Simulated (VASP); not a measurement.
Wanted: the native input for a VASP 6.6.1 run.

* Task: relaxation of shape and atoms at fixed volume
* Functional: LDA
* Potentials or basis: VASP PAW LDA potentials, release 64 (Pa, Sb)
* Cutoff: 600 eV
* k mesh: 4 × 4 × 4
* Occupations: gaussian, width 0.05 eV
* Spin: collinear spin
* Starting moments: [1.43, 1.43, 0.0, 0.0] μB
* Dipole correction: no
* Further INCAR settings: ALGO = Normal; EDIFF = 1e-06; IBRION = 2; EDIFFG = -0.04; NSW = 60; ISIF = 4

The structure of PaSb lies in POSCAR:

```
PaSb
1.0
    5.3720309160      0.0000000000      0.0000000000
    0.0000000000      5.3720309160      0.0000000000
    0.0000000000      0.0000000000      6.6881910794
Pa Sb
2 2
Direct
    0.0000000000      0.5000000000      0.0000000000
    0.5000000000      0.0000000000      0.5000000000
    0.0000000000      0.0000000000      0.2500000000
    0.0000000000      0.0000000000      0.7500000000
```

One way to write it, as run:

INCAR

```
PREC = Accurate
ENCUT = 600
EDIFF = 1E-6
ISMEAR = 0
SIGMA = 0.05
LREAL = False
LASPH = True
NELM = 150
ALGO = Normal
ISIF = 4
LWAVE = False
LCHARG = False
ISPIN = 2
MAGMOM = 1.43 1.43 0 0
LORBIT = 11
LMAXMIX = 6
IBRION = 2
NSW = 60
EDIFFG = -0.04
```

KPOINTS

```
Automatic mesh
0
Gamma
  4 4 4
```

Potentials or basis: VASP PAW LDA potentials, release 64 (Pa, Sb).

The run is started by

```bash
$ cat potpaw_LDA.64/Pa/POTCAR potpaw_LDA.64/Sb/POTCAR > POTCAR
$ mpirun -np 1 vasp_std > vasp.out
```

It gave:

| Item | Value |
| --- | --- |
| Energy gained by relaxing | 152.5 meV/atom |
| Ionic steps | 5 |
| Pressure after relaxing | -7.1 GPa |
| Net moment | 3.22 μB per cell |
| Site moments | Pa +1.30; Sb -0.04 μB |
| Valence electrons inside the program's atomic spheres | Pa 10.30; Sb 2.54 |

Caveat: the highest band is partly filled, so the run has too few bands; a cell axis changed by over 15 % at a fixed basis, so the end point is rough.

It took 98 min on 1 thread of AMD EPYC 7R43 64-Core Processor (Zen 3) (shared host), peak memory 0.38 GiB.
